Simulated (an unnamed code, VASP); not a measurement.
**Two plane-wave programs on Al2Te2O**

INCAR

```
PREC = Accurate
ENCUT = 600
EDIFF = 1E-6
ISMEAR = 0
SIGMA = 0.1
LREAL = F
LASPH = T
NELM = 100
ALGO = Normal
ISIF = 3
LWAVE = F
LCHARG = F
GGA = PE
IBRION = 2
NSW = 100
EDIFFG = -0.01
```

KPOINTS

```
regular mesh
0
Gamma
  12 12 4
```

The input POSCAR:

```
Al2Te2O
1.0
    3.5525914595      0.0000000000      0.0000000000
   -1.7762957297      3.0766344532      0.0000000000
    0.0000000000      0.0000000000     10.1350750832
Al Te O
2 2 1
Direct
    0.3333333333      0.6666666667      0.1128244253
    0.6666666667      0.3333333333      0.8871755747
    0.3333333333      0.6666666667      0.7109203331
    0.6666666667      0.3333333333      0.2890796669
    0.0000000000      0.0000000000      0.0000000000
```

Input for the unnamed code:

```yaml
crystal:
  lattice:
    - [3.5525914595, 0.0, 0.0]
    - [-1.7762957297, 3.0766344532, 0.0]
    - [0.0, 0.0, 10.1350750832]
  atoms:
    - { symbol: Al, position: [0.3333333333, 0.6666666667, 0.1128244253] }
    - { symbol: Al, position: [0.6666666667, 0.3333333333, 0.8871755747] }
    - { symbol: Te, position: [0.3333333333, 0.6666666667, 0.7109203331] }
    - { symbol: Te, position: [0.6666666667, 0.3333333333, 0.2890796669] }
    - { symbol: O, position: [0.0, 0.0, 0.0] }
basis:
  ecutwfc: 420
kpoints:
  mp_grid: { grid: [12, 12, 4] }
hamiltonian:
  xc: pbe
scf:
  occupations: { method: gaussian, width: 0.1 }
output:
  forces: true
  stress: true
  eigenvalues: true
  write_density: true
  write_potential: true
  elf: true
  volumetric_format: npy
relax:
  adjacent_minimum: "off"
  f_tol: 0.01
  max_steps: 80
  cell: { stress_tol: 0.05 }
```

Change from the starting cell: species swapped into the Nd2SO2 type (P-3m1, No. 164).

Alike in both runs: task relaxation of cell and atoms; functional PBE; k mesh 12 × 12 × 4; occupations gaussian, width 0.1 eV; no spin polarisation.

|  | VASP | unnamed code |
| --- | --- | --- |
| version | VASP 6.6.1 | unnamed code |
| potentials or method | VASP PAW PBE potentials, release 64 (Al, Te, O), cutoff 600 eV | scalar-relativistic, plane waves, PAW |
| valence electrons in the cell | 24 | 44 |

|  | VASP | unnamed code | unnamed code less VASP |
| --- | --- | --- | --- |
| gap on the k mesh at the Fermi level, each at its own relaxed structure (eV) | none | none | - |
| relaxed volume (Å³/atom) | 22.37 | 22.38 | +0.009 |
| relaxed cell length with the largest relative difference (Å) | 3.575 | 3.575 | +0.0005 |

A gap of «none» marks a metal or a gap that the smearing closes. VASP's potentials hold 24 valence electrons a cell and the unnamed code's 44, so a difference there can come from the potentials and not from the codes.

Spin-orbit coupling is off throughout.

Run times:

|  | unnamed code | VASP |
| --- | --- | --- |
| wall time | 89 s | not given |
| run on | 1 thread | 1 core |
| processor | Arm Neoverse V2 | AMD EPYC 9R45 (Zen 5) |
| launch command | `dft run input.yaml --threads 1 --pin off --max-ram 2048MiB --backend cpu --events-out ev --progress --plain --runs-dir out` | `mpirun -np 1 vasp_std > vasp.out` |

Each time is that of a single run on a shared host, so it is rough. The unnamed code's time covers its whole relaxation, of 8 steps. The unnamed code was a development build.
